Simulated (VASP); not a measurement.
# TlCl (Pm-3m) in VASP: single point with PBE

Aim: the single point of TlCl with PBE.

Everything below comes from runs of VASP 6.6.1. Logs are shortened: lines on timing, memory, paths and dates and some standing lists are left out, and cuts for length are marked.

## Step 1: The cell of the first run

Symmetry: Pm-3m, No. 221, cubic system. Conventional cell: a = 3.871 Å, b = 3.871 Å, c = 3.871 Å, α = 90.00°, β = 90.00°, γ = 90.00°. Tl (site symmetry m-3m) has 8 Cl at 3.35 Å and 6 Tl at 3.87 Å within 4.4 Å. Within 4.4 Å of Cl (site symmetry m-3m) lie 8 Tl at 3.35 Å and 6 Cl at 3.87 Å.

## Step 2: Single point, PBE

Input file POSCAR:

```
TlCl
1.0
    3.8712630000      0.0000000000      0.0000000000
    0.0000000000      3.8712630000      0.0000000000
    0.0000000000      0.0000000000      3.8712630000
Tl Cl
1 1
Direct
    0.0000000000      0.0000000000      0.0000000000
    0.5000000000      0.5000000000      0.5000000000
```

Input file INCAR.step1:

```
SYSTEM = TlCl
PREC = Accurate ; ENCUT = 400
EDIFF = 1E-6 ; ISMEAR = -1
SIGMA = 0.1 ; LREAL = .False.
LASPH = .True. ; NELM = 120
ALGO = Normal ; ISIF = 2
LWAVE = .False. ; LCHARG = .True.
GGA = PE ; NBANDS = 17
GGA_COMPAT = .False. ; NEDOS = 2001
LORBIT = 11
```

Input file KPOINTS.step1:

```
regular mesh
0
Gamma
  7 7 7
  0 0 0
```

Input file INCAR.step2:

```
SYSTEM = TlCl
PREC = Accurate ; ENCUT = 400
EDIFF = 1E-6 ; ISMEAR = -5
SIGMA = 0.1 ; LREAL = .False.
LASPH = .True. ; NELM = 120
ALGO = Normal ; ISIF = 2
LWAVE = .False. ; LCHARG = .False.
GGA = PE ; LORBIT = 11
NEDOS = 1001 ; ICHARG = 11
GGA_COMPAT = .False.
```

Input file KPOINTS.step2:

```
regular mesh
0
Gamma
  11 11 11
  0 0 0
```

Potentials or basis: VASP PAW PBE potentials, release 64 (Tl_d, Cl).

Launch:

```console
> cat potpaw_PBE.64/Tl_d/POTCAR potpaw_PBE.64/Cl/POTCAR > POTCAR
> cp INCAR.step1 INCAR
> cp KPOINTS.step1 KPOINTS
> mpirun -np 1 vasp_std > vasp.out
> cp INCAR.step2 INCAR
> cp KPOINTS.step2 KPOINTS
> mpirun -np 1 vasp_std > vasp.out
```

OUTCAR:

```text
SYSTEM = TlCl
   PREC = Accurate
   ENCUT = 400
   EDIFF = 1E-6
   ISMEAR = -5
   LREAL = .False.
   LASPH = .True.
   NELM = 120
   ISIF = 2
   GGA = PE
   LORBIT = 11
   ICHARG = 11

 ion  position               nearest neighbor table
   1  0.000  0.000  0.000-   2 3.35   2 3.35   2 3.35   2 3.35   2 3.35   2 3.35   2 3.35   2 3.35

   2  0.500  0.500  0.500-   1 3.35   1 3.35   1 3.35   1 3.35   1 3.35   1 3.35   1 3.35   1 3.35

  LATTYP: Found a simple cubic cell.
 ALAT       =     3.8712630000

  Lattice vectors:

 A1 = (   3.8712630000,   0.0000000000,   0.0000000000)
 A2 = (   0.0000000000,   3.8712630000,   0.0000000000)
 A3 = (   0.0000000000,   0.0000000000,   3.8712630000)

Analysis of symmetry for initial positions (statically):
=====================================================================
 Subroutine PRICEL returns:
 Original cell was already a primitive cell.

 Routine SETGRP: Setting up the symmetry group for a
 simple cubic supercell.

 Subroutine GETGRP returns: Found 48 space group operations
 (whereof 48 operations were pure point group operations)
 out of a pool of 48 trial point group operations.

The static configuration has the point symmetry O_h .

Analysis of symmetry for dynamics (positions and initial velocities):
=====================================================================
 Subroutine PRICEL returns:
 Original cell was already a primitive cell.

 Routine SETGRP: Setting up the symmetry group for a
 simple cubic supercell.

 Subroutine GETGRP returns: Found 48 space group operations
 (whereof 48 operations were pure point group operations)
 out of a pool of 48 trial point group operations.

The dynamic configuration has the point symmetry O_h .

 Subroutine INISYM returns: Found 48 space group operations
 (whereof 48 operations are pure point group operations),
 and found     1 'primitive' translations

----------------------------------------------------------------------------------------

                                     Primitive cell

  volume of cell :      58.0174

  direct lattice vectors                    reciprocal lattice vectors
     3.871263000  0.000000000  0.000000000     0.258313630  0.000000000  0.000000000
     0.000000000  3.871263000  0.000000000     0.000000000  0.258313630  0.000000000
     0.000000000  0.000000000  3.871263000     0.000000000  0.000000000  0.258313630

  length of vectors
     3.871263000  3.871263000  3.871263000     0.258313630  0.258313630  0.258313630

  position of ions in fractional coordinates (direct lattice)
     0.000000000  0.000000000  0.000000000
     0.500000000  0.500000000  0.500000000

  ion indices of the primitive-cell ions
   primitive index   ion index
                 1           1
                 2           2

----------------------------------------------------------------------------------------

 KPOINTS: regular mesh

Automatic generation of k-mesh.
 Grid dimensions read from file:
 generate k-points for:   11   11   11

 Generating k-lattice:

  Cartesian coordinates                     Fractional coordinates (reciprocal lattice)
     0.023483057  0.000000000  0.000000000     0.090909091  0.000000000  0.000000000
     0.000000000  0.023483057  0.000000000     0.000000000  0.090909091  0.000000000
     0.000000000  0.000000000  0.023483057     0.000000000  0.000000000  0.090909091

  Length of vectors
     0.023483057  0.023483057  0.023483057

  Shift w.r.t. Gamma in fractional coordinates (k-lattice)
     0.000000000  0.000000000  0.000000000

 TETIRR: Found    651 inequivalent tetrahedra from     7986

 Subroutine IBZKPT returns following result:
 ===========================================

 Found     56 irreducible k-points:

 Following reciprocal coordinates:
            Coordinates               Weight
  0.000000  0.000000  0.000000      1.000000
  0.090909  0.000000  0.000000      6.000000
  0.181818  0.000000  0.000000      6.000000
  0.272727  0.000000  0.000000      6.000000
  0.363636  0.000000  0.000000      6.000000
  0.454545  0.000000  0.000000      6.000000
[... 16 lines left out ...]
  0.181818  0.090909  0.090909     24.000000
  0.272727  0.090909  0.090909     24.000000
 [... further k-points ...]
   k-points           NKPTS =     56   k-points in BZ     NKDIM =     56   number of bands    NBANDS=     14
   number of dos      NEDOS =   1001   number of ions     NIONS =      2
   total plane-waves  NPLWV =  21952
   dimension x,y,z NGX =    28 NGY =   28 NGZ =   28
   dimension x,y,z NGXF=    56 NGYF=   56 NGZF=   56
   ions per type =               1   1
   NGX,Y,Z   is equivalent  to a cutoff of  12.02, 12.02, 12.02 a.u.
   NGXF,Y,Z  is equivalent  to a cutoff of  24.05, 24.05, 24.05 a.u.
 SYSTEM =  TlCl
   PREC   = accura    normal or accurate (medium, high low for compatibility)
   ISTART =      0    job   : 0-new  1-cont  2-samecut
   ICHARG =     11    charge: 1-file 2-atom 10-const
   ISPIN  =      1    spin polarized calculation?
   LNONCOLLINEAR =      F non collinear calculations
   LSORBIT =      F    spin-orbit coupling
   LASPH  =      T    aspherical Exc in radial PAW
   ENCUT  =  400.0 eV  29.40 Ry    5.42 a.u.   6.31  6.31  6.31*2*pi/ulx,y,z
   NELM   =    120;   NELMIN=  2; NELMDL=  0     # of ELM steps
   EDIFF  = 0.1E-05   stopping-criterion for ELM
   LREAL  =      F    real-space projection
   EDIFFG = 0.1E-04   stopping-criterion for IOM
   NSW    =      0    number of steps for IOM
   IBRION =     -1    ionic relax: 0-MD 1-quasi-New 2-CG
   NFREE  =      0    steps in history (QN), initial steepest desc. (CG)
   ISIF   =      2    stress and relaxation
   ISYM   =      2    0-nonsym 1-usesym 2-fastsym
   POTIM  = 0.5000    time-step for ionic-motion
   TEBEG  =    0.0;   TEEND  =   0.0 temperature during run
   PSTRESS=    0.0 pullay stress
   NELECT =      20.0000    total number of electrons
   NUPDOWN=      -1.0000    fix difference up-down
   EMIN   =  10.00;   EMAX   =-10.00  energy-range for DOS
   EFERMI =   0.00;   METHOD = LEGACY
   ISMEAR =    -5;   SIGMA  =   0.10  broadening in eV -4-tet -1-fermi 0-gaus
   EFERMI_NEDOS =   21; number of points for ismear=-14 and -15
   IALGO  =     38    algorithm
   IMIX   =      4    mixing-type and parameters
     AMIX     =   0.40;   BMIX     =  1.00
     AMIX_MAG =   1.60;   BMIX_MAG =  1.00
  volume/ion in A,a.u.               =      29.01       195.76
  Fermi-wavevector in a.u.,A,eV,Ry     =   1.147886  2.169190 17.927616  1.317643
  Thomas-Fermi vector in A             =   2.284564
   LORBIT       =     11    0 simple, 1 ext, 2 COOP (PROOUT), +10 PAW based schemes
   GGA     = PE    functional components
   LHFCALC =     F    Hartree Fock is set to
   AEXX    =    0.0000 exact exchange contribution
   IVDW    =     0    specifies the selected vdW correction
   LEPSILON=     F    determine dielectric tensor
   LRPA    =     F    only Hartree local field effects (RPA)
 non-spin polarized calculation
 Fermi weights with tetrahedron method with Bloechl corrections
  energy-cutoff  :      400.00
  volume of cell :       58.02
 maximum number of plane-waves:      1070
 NGX is ok and might be reduce to    28

 number of electron      19.9999994 magnetization

 Free energy of the ion-electron system (eV)
  ---------------------------------------------------
  ext. energy  EPLUGINS =         0.00000000
  ---------------------------------------------------
  free energy    TOTEN  =        -6.01391684 eV

  energy without entropy =       -6.01391684  energy(sigma->0) =       -6.01391684

 E-fermi :   2.3310     XC(G=0):  -8.9975

 val. band max:        2.3285005966   @ k =   0.4545   0.0000   0.0000
 cond. band min:       4.6630965492   @ k =   0.4545   0.0000   0.0000
 fundamental gap:      2.3345959526
 Fermi energy:         2.3310104470

 k-point     1 :       0.0000    0.0000    0.0000
  band No.  band energies     occupation
      1     -11.2082      2.00000
      2      -7.4811      2.00000
      3      -7.4811      2.00000
      4      -7.2579      2.00000
      5      -7.2579      2.00000
      6      -7.2579      2.00000
      7      -2.0916      2.00000
      8       1.0034      2.00000
      9       1.0034      2.00000
     10       1.0034      2.00000
     11      10.1093      0.00000
     12      10.1093      0.00000
     13      10.1095      0.00000
     14      10.3095      0.00000

 k-point     2 :       0.0909    0.0000    0.0000
  band No.  band energies     occupation
      1     -11.1910      2.00000
      2      -7.4801      2.00000
      3      -7.4681      2.00000
      4      -7.2637      2.00000
      5      -7.2637      2.00000
      6      -7.2573      2.00000
      7      -2.1582      2.00000
      8       1.0334      2.00000
      9       1.0334      2.00000
     10       1.0620      2.00000
     11       9.0836      0.00000
     12      10.0189      0.00000
     13      10.0189      0.00000
     14      10.3612      0.00000

 k-point     3 :       0.1818    0.0000    0.0000
  band No.  band energies     occupation
      1     -11.1443      2.00000
      2      -7.4774      2.00000
      3      -7.4336      2.00000
      4      -7.2794      2.00000
      5      -7.2794      2.00000
      6      -7.2559      2.00000
      7      -2.3329      2.00000
      8       1.1155      2.00000
      9       1.1155      2.00000
     10       1.2415      2.00000
     11       7.7914      0.00000
     12       9.7745      0.00000
     13       9.7745      0.00000
     14      10.5128      0.00000
[... 324 lines left out ...]
 k-point    23 :       0.1818    0.0909    0.0909
  band No.  band energies     occupation
      1     -11.1153      2.00000
      2      -7.4572      2.00000
      3      -7.4246      2.00000
      4      -7.2843      2.00000
      5      -7.2801      2.00000
      6      -7.2666      2.00000
      7      -2.3372      2.00000
      8       0.7948      2.00000
      9       1.0041      2.00000
     10       1.6992      2.00000
     11       7.7693      0.00000
     12       9.0102      0.00000
     13       9.1453      0.00000
     14      11.3952      0.00000

 k-point    24 :       0.2727    0.0909    0.0909
  band No.  band energies     occupation
      1     -11.0570      2.00000
      2      -7.4537      2.00000
      3      -7.3793      2.00000
      4      -7.3053      2.00000
      5      -7.2947      2.00000
      6      -7.2644      2.00000
      7      -2.4820      2.00000
      8       0.8110      2.00000
      9       1.1249      2.00000
     10       1.9083      2.00000
     11       6.5895      0.00000
     12       8.7977      0.00000
     13       9.2141      0.00000
     14      11.3734      0.00000

 [... further k-points ...]
[... 5 lines left out ...]
  --------------------------------------------------------------------------------------
  -------------------------------------------------------------------------------------
  Total        0.1513481      0.1513481      0.1513481      0.0000000      0.0000000      0.0000000
  in kB        4.1795499      4.1795499      4.1795499      0.0000000      0.0000000      0.0000000
  external PRESSURE =       4.1795499 kB  Pullay stress =       0.0000000 kB

 VOLUME and BASIS-vectors are now :
 -----------------------------------------------------------------------------
  energy-cutoff  :      400.00
  volume of cell :       58.02
      direct lattice vectors                 reciprocal lattice vectors
     3.871263000  0.000000000  0.000000000     0.258313630  0.000000000  0.000000000
     0.000000000  3.871263000  0.000000000     0.000000000  0.258313630  0.000000000
     0.000000000  0.000000000  3.871263000     0.000000000  0.000000000  0.258313630

 POSITION                                       TOTAL-FORCE (eV/Angst)
 -----------------------------------------------------------------------------------
      0.00000      0.00000      0.00000         0.000000      0.000000      0.000000
      1.93563      1.93563      1.93563         0.000000      0.000000      0.000000
 -----------------------------------------------------------------------------------
    total drift:                               -0.000000      0.000000      0.000000

  FREE ENERGIE OF THE ION-ELECTRON SYSTEM (eV)
  ---------------------------------------------------
  free  energy   TOTEN  =        -6.0139168356 eV

  energy  without entropy=       -6.0139168356  energy(sigma->0) =       -6.01391684

 total charge

# of ion       s       p       d       tot
------------------------------------------
    1        1.315   0.113   9.668  11.097
    2        1.602   3.495   0.000   5.098
--------------------------------------------------
tot          2.917   3.609   9.668  16.194
```

Wall time 21 s (1 thread of Intel Xeon Platinum 8259CL at 2.50GHz (Skylake/Cascade Lake), shared host); peak memory 0.16 GiB.

What came out:

```yaml
Valence_electrons_inside_the_program's_atomic_spheres: Tl 11.10; Cl 5.10
```

Caveat: spin-orbit coupling is left out, which moves the levels of the heavy elements.
